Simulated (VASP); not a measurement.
Hf, 1 atom in the cell. It takes space group Im-3m (No. 229, cubic). The conventional cell has a = 3.079 Å, b = 3.079 Å, c = 3.079 Å, α = 90.00°, β = 90.00°, γ = 90.00°. Hf (site symmetry m-3m) has 14 Hf at 2.67 to 3.08 Å within 3.5 Å. This isn't the form of Hf at room conditions, which is hcp.

```yaml
Program: VASP 6.6.1
Task: single point
Functional: PBEsol
Potentials_or_basis: VASP PAW PBE potentials, release 64 (Hf_pv)
Cutoff: 500 eV
k_mesh: 18 × 18 × 18
Occupations: gaussian, width 0.1 eV
Spin: no spin polarisation
Dipole_correction: no
Further_INCAR_settings: ALGO = Normal; EDIFF = 1e-06; NBANDS = 11
```

Potentials or basis: VASP PAW PBE potentials, release 64 (Hf_pv).

Launch:

```console
$ cat potpaw_PBE.64/Hf_pv/POTCAR > POTCAR
$ mpirun -np 1 vasp_std > vasp.out
```

Hardware: 1 thread of Intel Xeon 8259CL (shared host).

Problem. Estimate the wall time of this run.

Solution. Run time: 13 s on 1 thread of Intel Xeon 8259CL, with other jobs on the host, peak memory 0.15 GiB. Counts: scf iterations 10, k points 195.
